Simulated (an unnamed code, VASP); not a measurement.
**Two plane-wave programs on Ti**

File INCAR:

```
PREC = Accurate ; ENCUT = 520
EDIFF = 1E-6 ; ISMEAR = 0
SIGMA = 0.15 ; LREAL = False
LASPH = True ; NELM = 80
ALGO = Fast ; ISIF = 2
LWAVE = False ; LCHARG = False
GGA = PE ; NBANDS = 12
```

KPOINTS

```
Automatic mesh
0
Gamma
  20 20 20
```

POSCAR

```
Ti
1.0
    0.0000000000      2.2207192913      1.9029343607
    2.2207192913      0.0000000000      1.9029343607
    2.2207192913      2.2207192913      0.0000000000
Ti
1
Direct
    0.0000000000      0.0000000000      0.0000000000
```

Input for the unnamed code:

```yaml
crystal:
  lattice:
    - [0.0, 2.2207192913, 1.9029343607]
    - [2.2207192913, 0.0, 1.9029343607]
    - [2.2207192913, 2.2207192913, 0.0]
  atoms:
    - { symbol: Ti, position: [0.0, 0.0, 0.0] }
basis:
  ecutwfc: 520.0
kpoints:
  mp_grid: { grid: [20, 20, 20] }
hamiltonian:
  xc: pbe
  pseudopotentials: { kind: paw, paw: { folder: soft_1 } }
scf:
  occupations: { method: gaussian, width: 0.15 }
output:
  forces: true
  stress: true
  eigenvalues: true
```

Alike in both runs: task single point; functional PBE; k mesh 20 × 20 × 20; occupations gaussian, width 0.15 eV; no spin polarisation.

```csv
,VASP,unnamed code
version,VASP 6.6.1,unnamed code
potentials or method,"VASP PAW PBE potentials, release 64 (Ti_sv)","scalar-relativistic, plane waves, PAW"
plane-wave cutoff (eV),520,520
valence electrons in the cell,12,12
```

```tsv
	VASP	unnamed code	unnamed code less VASP
gap on the k mesh at the Fermi level (eV)	none	none	-
pressure (GPa)	-7.4	-7.3	+0.16
traceless stress, the component that is largest in VASP (GPa)	2.19	2.18	-0.008
```

A gap of «none» marks a metal or a gap that the smearing closes.

How long it took:

|  | unnamed code | VASP |
| --- | --- | --- |
| wall time | 17 s | not given |
| run on | 1 thread | 1 core |
| processor | Arm Neoverse N1 | AMD EPYC 9R45 (Zen 5) |
| launch command | `dft run input.yaml --threads 1 --pin off --max-ram 2048MiB --backend cpu --events-out ev --progress --plain --runs-dir out` | `mpirun -np 1 vasp_std > vasp.out` |

Each run was timed once on a shared host, so it is rough. A run may also have computed things that aren't shown. The unnamed code was a development build. These times show the scale of the cost.
